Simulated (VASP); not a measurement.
A run of VASP 6.6.1:

Contents of INCAR:

```
PREC = Accurate
ENCUT = 600
EDIFF = 1E-6
ISMEAR = 0
SIGMA = 0.2
LREAL = F
LASPH = T
NELM = 120
ALGO = Normal
ISIF = 2
LWAVE = F
LCHARG = T
GGA = PE
LELF = T
LVHAR = T
NBANDS = 18
GGA_COMPAT = F
```

Contents of KPOINTS:

```
regular mesh
0
Gamma
  6 6 6
```

The input POSCAR:

```
AgO2
1.0
    0.0000000000      2.5825706688      2.5825706688
    2.5825706688      0.0000000000      2.5825706688
    2.5825706688      2.5825706688      0.0000000000
Ag O
1 2
Direct
    0.5000000000      0.5000000000      0.5000000000
    0.7500000000      0.7500000000      0.7500000000
    0.2500000000      0.2500000000      0.2500000000
```

Potentials or basis: VASP PAW PBE potentials, release 64 (Ag, O).

Command:

```console
$ cat potpaw_PBE.64/Ag/POTCAR potpaw_PBE.64/O/POTCAR > POTCAR
$ mpirun -np 1 vasp_std > vasp.out
```

Hardware: 1 thread of Intel Xeon 8481C, on a shared host.

Q: Estimate the wall time of this run.

A: Wall time 21 s on 1 thread of Intel Xeon 8481C, with other jobs on the host, peak memory 0.17 GiB. Counts: scf iterations 16, k points 16.
